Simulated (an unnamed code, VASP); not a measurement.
One calculation of Na2PS, two programs

The input INCAR:

```
ALGO     = Fast           # electronic algorithm
EDIFF    = 1E-6           # SCF threshold, eV
EDIFFG   = -0.01          # ionic threshold
ENCUT    = 600            # plane-wave cutoff, eV
GGA      = PE             # functional
IBRION   = 2              # ionic algorithm
ISIF     = 3              # what is computed and relaxed
ISMEAR   = 0              # smearing method
LASPH    = T              # aspherical terms in the spheres
LCHARG   = F              # write CHGCAR
LREAL    = F              # projectors in reciprocal space
LWAVE    = F              # write WAVECAR
NELM     = 60             # most SCF steps
NSW      = 100            # ionic steps
PREC     = Accurate       # precision mode
SIGMA    = 0.1            # smearing width, eV
```

Contents of KPOINTS:

```
k-points
0
Gamma
  18 18 6
```

Contents of POSCAR:

```
Na2PS
1.0
    3.2069259424      0.0000000000      0.0000000000
   -1.6034629712      2.7772793342      0.0000000000
    0.0000000000      0.0000000000     10.4249222816
Na P S
2 1 1
Direct
    0.0000000000      0.0000000000      0.7446610324
    0.0000000000      0.0000000000      0.2553389676
    0.0000000000      0.0000000000      0.0000000000
    0.0000000000      0.0000000000      0.5000000000
```

Input for the unnamed code:

```yaml
crystal:
  lattice:
    - [3.2069259424, 0.0, 0.0]
    - [-1.6034629712, 2.7772793342, 0.0]
    - [0.0, 0.0, 10.4249222816]
  atoms:
    - { symbol: Na, position: [0.0, 0.0, 0.7446610324] }
    - { symbol: Na, position: [0.0, 0.0, 0.2553389676] }
    - { symbol: P, position: [0.0, 0.0, 0.0] }
    - { symbol: S, position: [0.0, 0.0, 0.5] }
basis:
  ecutwfc: 420
kpoints:
  mp_grid: { grid: [18, 18, 6] }
hamiltonian:
  xc: pbe
scf:
  occupations: { method: gaussian, width: 0.1 }
output:
  forces: true
  stress: true
  eigenvalues: true
relax:
  adjacent_minimum: "off"
  f_tol: 0.01
  max_steps: 80
  cell: { stress_tol: 0.05 }
```

Alike in both runs: task relaxation of cell and atoms; functional PBE; k mesh 18 × 18 × 6; occupations gaussian, width 0.1 eV; no spin polarisation.

```csv
,VASP,unnamed code
version,VASP 6.6.1,unnamed code
potentials or method,"VASP PAW PBE potentials, release 64 (Na_pv, P, S)","scalar-relativistic, plane waves, PAW"
plane-wave cutoff (eV),600,420
valence electrons in the cell,25,29
```

```csv
,VASP,unnamed code,unnamed code less VASP
"gap on the k mesh at the Fermi level, each at its own relaxed structure (eV)",none,none,-
relaxed volume (Å³/atom),22.79,22.75,-0.035
relaxed length of the cell vector where the two differ most in proportion (Å),10.457,10.449,-0.0084
```

A gap of «none» marks a metal or a gap that the smearing closes. VASP's potentials hold 25 valence electrons a cell and the unnamed code's 29, so a difference there can come from the potentials and not from the codes.

Run times:

- unnamed code: 53 s of wall time on 1 thread of an Arm Neoverse V1, started by `dft run input.yaml --threads 1 --pin off --max-ram 2048MiB --backend cpu --events-out ev --progress --plain --runs-dir out`.

Each run was timed once on a shared host, so it is rough. The unnamed code's time covers its whole relaxation, of 4 steps. The unnamed code was a development build.
